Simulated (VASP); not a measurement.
# Mo: single point with PBE

The system is Mo.

```
Mo
1.0
    -1.58042    1.58042    1.58042
     1.58042   -1.58042    1.58042
     1.58042    1.58042   -1.58042
Mo
1
Direct
  0.00000 0.00000 0.00000
```

- Program: VASP 6.6.1
- Task: single point
- Functional: PBE
- Potentials or basis: VASP PAW PBE potentials, release 64 (Mo_sv)
- Cutoff: 520 eV
- k mesh: 24 × 24 × 24
- Occupations: gaussian, width 0.1 eV
- Spin: no spin polarisation
- Dipole correction: no
- Further INCAR settings: ALGO = Fast; EDIFF = 1e-06; NBANDS = 13

```
Pressure               : 0.6 GPa
Band gap on the k mesh : zero (bands 7 and 8 overlap by 5.27 eV)
```

Levels at points of the mesh, in eV from the Fermi level:
| k point | band 4 | band 5 | band 6 | band 7 | band 8 | band 9 | band 10 | band 11 |
| --- | --- | --- | --- | --- | --- | --- | --- | --- |
| (0.00, 0.00, 0.00) | -34.62 | -7.25 | -1.39 | -1.39 | -1.39 | 1.60 | 1.60 | 14.77 |
| (0.50, 0.00, 0.00) | -34.63 | -5.31 | -3.40 | 1.54 | 1.62 | 2.24 | 4.62 | 11.44 |
| (0.50, 0.50, 0.50) | -35.55 | -5.41 | -5.41 | 3.88 | 3.88 | 3.88 | 8.94 | 8.94 |

Wall time 39 s on 1 thread of Intel(R) Xeon(R) Platinum 8488C (Sapphire Rapids) (shared host), peak memory 0.19 GiB.
